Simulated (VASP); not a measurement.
Crystal: TiH3.

```
Ti H
1.0
     3.18951    0.03915    0.02066
    -1.56085    2.73655   -0.00398
     0.03645    0.01295    5.52409
Ti H
2 6
Cartesian
  -0.0070 1.7986 1.3978
  1.5956 0.9140 4.2327
  0.1230 1.8876 3.2710
  0.0356 1.9600 4.9872
  1.5815 0.8148 2.3063
  1.7338 0.9404 0.5244
  -0.0117 0.0318 1.3578
  -0.0189 0.0317 4.0691
```

* Program: VASP 6.6.1
* Task: relaxation of cell and atoms
* Functional: PBE
* Potentials or basis: VASP PAW PBE potentials, release 64 (Ti_sv, H)
* Cutoff: 600 eV
* k mesh: 6 × 6 × 4
* Occupations: gaussian, width 0.2 eV
* Spin: no spin polarisation

At the start: pressure 0.8 GPa; volume 6.07 Å³/atom.

How do energy, volume and symmetry change on relaxing?

Over 12 steps the energy falls by 19.9 meV/atom; space group P1 (No. 1, to 0.1 Å) before, P6_3/mmc (No. 194, to 0.1 Å).

Step by step:
| step | energy change (eV) | largest force (eV/Å) | pressure (GPa) | volume (Å³) |
| --- | --- | --- | --- | --- |
| 1 | 0.0000 | 0.9027 | 0.76 | 48.55 |
| 2 | -0.0887 | 0.3332 | -0.28 | 48.75 |
| 3 | -0.1022 | 0.3107 | -0.55 | 48.87 |
| 4 | -0.1212 | 0.2324 | -0.36 | 48.74 |
| 5 | -0.1397 | 0.1906 | 0.45 | 48.44 |
| 6 | -0.1511 | 0.1032 | 0.06 | 48.55 |
| 7 | -0.1547 | 0.1276 | -0.29 | 48.65 |
| 8 | -0.1573 | 0.0711 | -0.03 | 48.53 |
| 9 | -0.1578 | 0.0605 | 0.24 | 48.44 |
| 10 | -0.1586 | 0.0295 | 0.01 | 48.53 |
| 11 | -0.1586 | 0.0301 | -0.01 | 48.53 |
| 12 | -0.1589 | 0.0180 | -0.02 | 48.55 |

Final structure:
```cif
data_structure
_symmetry_space_group_name_H-M 'P 1'
_symmetry_Int_Tables_number 1
_cell_length_a 3.1666
_cell_length_b 3.1682
_cell_length_c 5.5883
_cell_angle_alpha 89.978
_cell_angle_beta 90.036
_cell_angle_gamma 120.011
_cell_volume 48.55
loop_
_atom_site_label
_atom_site_type_symbol
_atom_site_fract_x
_atom_site_fract_y
_atom_site_fract_z
_atom_site_occupancy
Ti1 Ti 0.33375 0.66617 0.24948 1
Ti2 Ti 0.66803 0.33413 0.75155 1
H1 H 0.33257 0.66804 0.59477 1
H2 H 0.33353 0.66690 0.90672 1
H3 H 0.66704 0.33341 0.40702 1
H4 H 0.66463 0.33153 0.09485 1
H5 H 0.99974 0.99892 0.25142 1
H6 H 0.00071 0.00091 0.74419 1
```

Caveat: the k points lie up to 0.38 Å⁻¹ apart in the final cell, too coarse for converged energies and pressures of a metal.

The PBE cell relaxation behind this (8 atoms in its input) took 18 min on one MPI rank of Intel Xeon 8259CL. The command was `mpirun -np 1 vasp_std > vasp.out`. The host was shared with other jobs, which can slow a run.
